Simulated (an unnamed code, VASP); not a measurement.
## Tl in VASP and in the unnamed code

```xyz
1
Lattice="-1.5428 1.5428 1.4593 1.5428 -1.5428 1.4593 1.5428 1.5428 -1.4593" Properties=species:S:1:pos:R:3 pbc="T T T"
Tl    0.0000    0.0000    0.0000
```

Alike in both runs: task relaxation of cell and atoms; functional r2SCAN; k mesh 10 × 10 × 10; occupations gaussian, width 0.1 eV; no spin polarisation.

```csv
,VASP,unnamed code
version,VASP 6.6.1,unnamed code
potentials or method,"VASP PAW PBE potentials, release 64 (Tl_d), cutoff 600 eV","scalar-relativistic, plane waves, PAW"
valence electrons in the cell,13,13
```

|  | VASP | unnamed code | unnamed code less VASP |
| --- | --- | --- | --- |
| gap on the k mesh at the Fermi level, each at its own relaxed structure (eV) | none | none | - |
| relaxed volume (Å³/atom) | 29.50 | 29.88 | +0.383 |
| relaxed length of the cell vector where the two differ most in proportion (Å) | 3.372 | 3.386 | +0.0146 |

VASP's potentials were made for PBE, not for r2SCAN. A gap of «none» marks a metal or a gap that the smearing closes.

Neither program's run includes spin-orbit coupling. Noted on VASP's run: the volume moved by over 15 %.

Time and hardware:

|  | VASP | unnamed code |
| --- | --- | --- |
| wall time | not given | 33 s |
| run on | 1 core | 1 thread |
| processor | Intel Xeon 6975P-C (Granite Rapids) | Arm Neoverse V2 |
| launch command | `mpirun -np 1 vasp_std > vasp.out` | `dft run input.yaml --threads 1 --pin off --max-ram 2560MiB --backend cpu --events-out ev --progress --plain --runs-dir out` |

Each time is that of a single run on a shared host, so it is rough. The unnamed code's time covers its whole relaxation, of 12 steps. The unnamed code was a development build.
